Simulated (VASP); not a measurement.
Runs of VASP 6.6.1 on Co. The structure is that of space group P6/mmm (No. 191), or close to it. The cells are those of the table. This isn't the form of Co at room conditions, which is hcp.

| cell | k mesh | gap on the mesh (eV) | pressure (GPa) | moment (μB) |
| --- | --- | --- | --- | --- |
| a = 3.902, b = 3.902, c = 2.404 Å, angles 90.0, 90.0, 120.0°, 3 atoms | 9 × 9 × 13 | none | -1.0 | 4.89 |
| a = 3.850, b = 3.850, c = 2.372 Å, angles 90.0, 90.0, 120.0°, 3 atoms | 11 × 11 × 15 | none | (a) | 4.77 |
| a = 3.795, b = 3.795, c = 2.338 Å, angles 90.0, 90.0, 120.0°, 3 atoms | 11 × 11 × 15 | none | 22.0 | 4.63 |
| a = 3.740, b = 3.740, c = 2.304 Å, angles 90.0, 90.0, 120.0°, 3 atoms | 11 × 11 × 15 | none | (b) | 4.42 |

Alike in all rows: task single point; level PBEsol; potentials or basis VASP PAW PBE potentials, release 64 (Co); spin collinear, ferromagnetic start; cutoff (eV) 520; smearing fermi-dirac 0.05 eV.

Q: Estimate the missing entries.

A: (a) 9.2; (b) 37.8.

Caveats: the PAW data sets were made with another functional, which shifts forces and pressure a little; the cell stands under pressure (at least some runs).

A gap of «none» marks levels without a gap at the run's occupations.

Timing: 4 timed runs behind this (PBEsol single point; inputs of 3 atoms) took 92 s to 2.3 min of wall time each, on one MPI rank of AMD EPYC 9R14 (Zen 4). Launch command: `mpirun -np 1 vasp_std > vasp.out`. The hosts were shared with other jobs.
